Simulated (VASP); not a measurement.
# Li3Cl2 (R-3m) in VASP: relaxation of cell and atoms with PBE

Aim: the relaxation of cell and atoms of Li3Cl2 with PBE.

Program: VASP 6.6.1. These are calculated values, not measurements. Logs are shortened: lines on timing, memory, paths and dates and some standing lists are left out, and cuts for length are marked.

## 1. The cell of the first run

Symmetry: R-3m, No. 166, trigonal system. Conventional cell: a = 3.557 Å, b = 3.557 Å, c = 26.562 Å, α = 90.00°, β = 90.00°, γ = 120.00°. Li (site symmetry -3m) has 6 Cl at 2.55 Å within 3.4 Å. Li (site symmetry 3m) has 3 Cl at 2.54 Å within 3.3 Å. Cl (site symmetry 3m) has 6 Li at 2.54 to 2.55 Å within 3.3 Å.

## 2. Relaxation of cell and atoms, PBE

Contents of INCAR:

```
SYSTEM = Li3Cl2
PREC     = Accurate       ! precision mode
ENCUT    = 600            ! plane-wave cutoff, eV
EDIFF    = 1E-7           ! SCF threshold, eV
ISMEAR   = 0              ! smearing method
SIGMA    = 0.1            ! smearing width, eV
LREAL    = .FALSE.        ! projectors in reciprocal space
LASPH    = .TRUE.         ! aspherical terms in the spheres
NELM     = 60             ! most SCF steps
ALGO     = Normal         ! electronic algorithm
ISIF     = 3              ! what is computed and relaxed
LWAVE    = .FALSE.        ! write WAVECAR
LCHARG   = .FALSE.        ! write CHGCAR
GGA      = PE             ! functional
IBRION   = 2              ! ionic algorithm
NSW      = 100            ! ionic steps
EDIFFG   = -0.01          ! ionic threshold
```

Contents of KPOINTS:

```
Automatic mesh
0
G
  12 12 12
  0 0 0
```

Contents of POSCAR:

```
Li3Cl2
1.0
    1.7785809247      1.0268641757      8.8540684221
   -1.7785809247      1.0268641757      8.8540684221
    0.0000000000     -2.0537283513      8.8540684221
Li Cl
3 2
Direct
    0.0000000000      0.0000000000      0.0000000000
    0.2204170460      0.2204170460      0.2204170460
    0.7795829540      0.7795829540      0.7795829540
    0.3902447337      0.3902447337      0.3902447337
    0.6097552663      0.6097552663      0.6097552663
```

Potentials or basis: VASP PAW PBE potentials, release 64 (Li_sv, Cl).

Run with:

```
$ cat potpaw_PBE.64/Li_sv/POTCAR potpaw_PBE.64/Cl/POTCAR > POTCAR
$ mpirun -np 1 vasp_std > vasp.out
```

OUTCAR:

```text
SYSTEM = Li3Cl2
   PREC = Accurate
   ENCUT = 600
   EDIFF = 1E-7
   ISMEAR = 0
   LREAL = .FALSE.
   LASPH = .TRUE.
   NELM = 60
   ISIF = 3
   GGA = PE
   IBRION = 2
   NSW = 100
   EDIFFG = -0.01

 ion  position               nearest neighbor table
   1  0.000  0.000  0.000-   5 2.55   5 2.55   4 2.55   4 2.55   5 2.55   4 2.55
   2  0.220  0.220  0.220-   5 2.54   5 2.54   5 2.54
   3  0.780  0.780  0.780-   4 2.54   4 2.54   4 2.54
   4  0.390  0.390  0.390-   3 2.54   3 2.54   3 2.54   1 2.55   1 2.55   1 2.55
   5  0.610  0.610  0.610-   2 2.54   2 2.54   2 2.54   1 2.55   1 2.55   1 2.55

  LATTYP: Found a trigonal (rhomboedric) cell.
 ALAT       =     9.0891323989
 COS(alpha) =     0.9234169962

  Lattice vectors:

 A1 = (   1.7785809247,   1.0268641757,   8.8540684221)
 A2 = (  -1.7785809247,   1.0268641757,   8.8540684221)
 A3 = (   0.0000000000,  -2.0537283513,   8.8540684221)

Analysis of symmetry for initial positions (statically):
=====================================================================
 Subroutine PRICEL returns:
 Original cell was already a primitive cell.

 Routine SETGRP: Setting up the symmetry group for a
 trigonal (rhombohedral) supercell.

 Subroutine GETGRP returns: Found 12 space group operations
 (whereof 12 operations were pure point group operations)
 out of a pool of 12 trial point group operations.

The static configuration has the point symmetry D_3d.

Analysis of symmetry for dynamics (positions and initial velocities):
=====================================================================
 Subroutine PRICEL returns:
 Original cell was already a primitive cell.

 Routine SETGRP: Setting up the symmetry group for a
 trigonal (rhombohedral) supercell.

 Subroutine GETGRP returns: Found 12 space group operations
 (whereof 12 operations were pure point group operations)
 out of a pool of 12 trial point group operations.

The dynamic configuration has the point symmetry D_3d.

 Subroutine INISYM returns: Found 12 space group operations
 (whereof 12 operations are pure point group operations),
 and found     1 'primitive' translations

----------------------------------------------------------------------------------------

                                     Primitive cell

  volume of cell :      97.0244

[... 113 lines left out ...]
     AMIX     =   0.40;   BMIX     =  1.00
     AMIX_MAG =   1.60;   BMIX_MAG =  1.00
  volume/ion in A,a.u.               =      19.40       130.95
  Fermi-wavevector in a.u.,A,eV,Ry     =   1.013189  1.914650 13.967091  1.026552
  Thomas-Fermi vector in A             =   2.146343
   LORBIT       =      0    0 simple, 1 ext, 2 COOP (PROOUT), +10 PAW based schemes
   GGA     = PE    functional components
   LHFCALC =     F    Hartree Fock is set to
   AEXX    =    0.0000 exact exchange contribution
   IVDW    =     0    specifies the selected vdW correction
   LEPSILON=     F    determine dielectric tensor
   LRPA    =     F    only Hartree local field effects (RPA)
 conjugate gradient relaxation of ions
 non-spin polarized calculation
 Gauss-broadening in eV      SIGMA  =   0.10
  energy-cutoff  :      600.00
  volume of cell :       97.02
 maximum number of plane-waves:      3267
 NGX is ok and might be reduce to    80

--------------------------------------- Ionic step        1  -------------------------------------------

 number of electron      22.9999996 magnetization

 Free energy of the ion-electron system (eV)
  ---------------------------------------------------
  ext. energy  EPLUGINS =         0.00000000
  ---------------------------------------------------
  free energy    TOTEN  =       -16.25349117 eV

  energy without entropy =      -16.24746414  energy(sigma->0) =      -16.25047766

------------------------ aborting loop because EDIFF is reached ----------------------------------------

  FORCE on cell =-STRESS in cart. coord.  units (eV):
  Direction    XX          YY          ZZ          XY          YZ          ZX
  --------------------------------------------------------------------------------------
  -------------------------------------------------------------------------------------
  Total       -0.0588750     -0.0588750     -0.1091815      0.0000000     -0.0000000      0.0000000
  in kB       -0.9722110     -0.9722110     -1.8029309      0.0000000     -0.0000000      0.0000000
  external PRESSURE =      -1.2491176 kB  Pullay stress =       0.0000000 kB
[... 65 lines left out ...]
--------------------------------------- Ionic step        3  -------------------------------------------

 number of electron      22.9999996 magnetization

 Free energy of the ion-electron system (eV)
  ---------------------------------------------------
  ext. energy  EPLUGINS =         0.00000000
  ---------------------------------------------------
  free energy    TOTEN  =       -16.25372171 eV

  energy without entropy =      -16.24768570  energy(sigma->0) =      -16.25070371

 E-fermi :   3.5850     XC(G=0):  -7.9654

 val. band max:        3.5733402628   @ k =   0.5000   0.3333   0.0833
 cond. band min:       3.5869516817   @ k =   0.5000   0.1667   0.0833
 fundamental gap:      0.0136114188
 Fermi energy:         3.5849789183

 k-point     1 :       0.0000    0.0000    0.0000
  band No.  band energies     occupation
      1     -44.4426      2.00000
      2     -44.1655      2.00000
      3     -44.1640      2.00000
      4     -14.3183      2.00000
      5     -14.0508      2.00000
      6      -3.4106      2.00000
      7      -1.9981      2.00000
      8      -1.0536      2.00000
      9      -1.0536      2.00000
     10      -0.9425      2.00000
     11      -0.9425      2.00000
     12       1.8045      2.00000
     13       6.0563      0.00000
     14       6.2966      0.00000
[... 401 lines left out ...]
      2     -44.1629      2.00000
      3     -44.1625      2.00000
      4     -13.7145      2.00000
      5     -13.6261      2.00000
      6      -3.5327      2.00000
      7      -3.5251      2.00000
      8      -2.3944      2.00000
      9      -2.3775      2.00000
     10      -1.8902      2.00000
     11      -1.8072      2.00000
     12       4.8897      0.00000
     13       5.0892      0.00000
     14       7.6651      0.00000
     15       7.7869      0.00000

 [... further k-points ...]

------------------------ aborting loop because EDIFF is reached ----------------------------------------

  FORCE on cell =-STRESS in cart. coord.  units (eV):
  Direction    XX          YY          ZZ          XY          YZ          ZX
  --------------------------------------------------------------------------------------
  -------------------------------------------------------------------------------------
  Total        0.0121222      0.0121222     -0.0106085      0.0000000     -0.0000000      0.0000000
  in kB        0.2012266      0.2012266     -0.1760992      0.0000000     -0.0000000      0.0000000
  external PRESSURE =       0.0754513 kB  Pullay stress =       0.0000000 kB
[... 20 lines left out ...]
  FREE ENERGIE OF THE ION-ELECTRON SYSTEM (eV)
  ---------------------------------------------------
  free  energy   TOTEN  =       -16.2537217114 eV

  energy  without entropy=      -16.2476857005  energy(sigma->0) =      -16.25070371

 reached required accuracy - stopping structural energy minimisation
```

OSZICAR:

```text
N       E                     dE             d eps       ncg     rms          rms(c)
DAV:   1     0.163715841006E+03    0.16372E+03   -0.10309E+04  5670   0.158E+03
[... 23 lines left out ...]
       N       E                     dE             d eps       ncg     rms          rms(c)
DAV:   1    -0.162546798103E+02   -0.10331E-02   -0.26545E-02  5691   0.133E+00    0.208E-01
DAV:   2    -0.162538502993E+02    0.82951E-03   -0.26117E-03  8197   0.351E-01    0.809E-02
DAV:   3    -0.162537272444E+02    0.12305E-03   -0.45970E-04  7882   0.135E-01    0.489E-02
DAV:   4    -0.162537209663E+02    0.62781E-05   -0.22983E-05  9004   0.369E-02    0.150E-02
DAV:   5    -0.162537217258E+02   -0.75946E-06   -0.58631E-06  9755   0.154E-02    0.263E-03
DAV:   6    -0.162537217114E+02    0.14345E-07   -0.48172E-07  7827   0.536E-03
   3 F= -.16253722E+02 E0= -.16250704E+02  d E =-.230539E-03
```

Run time: 2.1 h. Hardware: 1 thread of AMD EPYC 7R13, shared host; peak memory 1.2 GiB.

Results:

- Free energy: -16.2537 eV
- Relaxed volume: 19.30 Å³/atom
- Relaxed cell: a = 9.067 Å, b = 9.067 Å, c = 9.067 Å, α = 22.59°, β = 22.59°, γ = 22.59°
- Space group after relaxing (to 0.1 Å): R-3m (No. 166)
- Energy gained by relaxing: 0.0 meV/atom
- Ionic steps: 3
- Pressure after relaxing: 0.0 GPa
- Largest force after relaxing: 0.004 eV/Å
- Band gap on the k mesh: zero (an odd number of electrons rules out a gap without spin polarisation)

Forces on the atoms (eV/Å):
```
Li   0.000  0.000  0.000
Li   0.000  0.000 -0.001
Li   0.000  0.000  0.001
Cl   0.000  0.000  0.004
Cl   0.000  0.000 -0.004
```

The path:
| step | energy change (eV) | largest force (eV/Å) | pressure (GPa) | volume (Å³) |
| --- | --- | --- | --- | --- |
| 1 | 0.0000 | 0.0123 | -0.12 | 97.02 |
| 2 | -0.0002 | 0.0070 | -0.07 | 96.81 |
| 3 | -0.0002 | 0.0036 | 0.01 | 96.52 |

Final structure:
```
Li Cl
1.0
     1.77617    1.02547    8.83179
    -1.77617    1.02547    8.83179
     0.00000   -2.05094    8.83179
Li Cl
3 2
Cartesian
  0.0000 0.0000 0.0000
  0.0000 0.0000 5.8415
  0.0000 0.0000 20.6539
  0.0000 0.0000 10.3405
  0.0000 0.0000 16.1549
```

Caveat: the cutoff is under 1.25 times the usual one of these potentials, so pressure, stress and relaxed cells hold a basis-set (Pulay) error.
